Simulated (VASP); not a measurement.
## CaO: single point with HSE06

The system is CaO.

```
Ca O
1.0
     0.00000    2.39755    2.49609
     2.39755    0.00000    2.49609
     2.39755    2.39755    0.00000
Ca O
1 1
Direct
  0.00000 0.00000 0.00000
  0.50000 0.50000 0.50000
```

This cell differs from its parent crystal: uniaxial z strain +4.1%.

```
Program                            : VASP 6.6.1
Task                               : single point
Functional                         : HSE06
Potentials or basis                : VASP PAW PBE potentials, release 64 (Ca_sv, O)
Cutoff                             : 520 eV
k mesh                             : 6 × 6 × 6
Occupations                        : gaussian, width 0.01 eV
Spin                               : no spin polarisation
Dipole correction                  : no
Grid for exact exchange (PRECFOCK) : Normal
Further INCAR settings             : ALGO = Normal; EDIFF = 1e-06; NBANDS = 15
Share of exact exchange            : 0.25
Screening parameter                : 0.2079 1/Å
```

* Pressure: -3.1 GPa
* Band gap on the k mesh: 5.24 eV (least direct gap 5.70 eV)

Stress tensor (GPa, compression positive):
```
-1.39  0.00  0.00
 0.00 -1.39  0.00
 0.00  0.00 -6.40
```

Levels at points of the mesh, in eV from the valence-band top:
```csv
k point,band 6,band 7,band 8,band 9,band 10,band 11
"(0.00, 0.00, 0.00)",-0.05,0.00,0.00,5.87,7.90,8.18
"(0.50, 0.00, 0.00)",-2.75,-1.23,-1.20,8.85,9.76,10.38
"(0.50, 0.50, 0.00)",-1.60,-0.38,-0.38,5.37,9.86,10.93
"(0.50, 0.00, 0.50)",-1.40,-0.49,-0.46,5.24,9.83,10.97
```

It took 110 min on 1 thread of Intel Xeon 8259CL, with other jobs on the host, peak memory 0.28 GiB.

Caveat: the cell differs from its parent crystal (uniaxial z strain +4.1%); the stress differs along the axes, from -6 to -1 GPa; the PAW data sets were made with another functional, which shifts forces and pressure a little. A k mesh can miss the band edges.
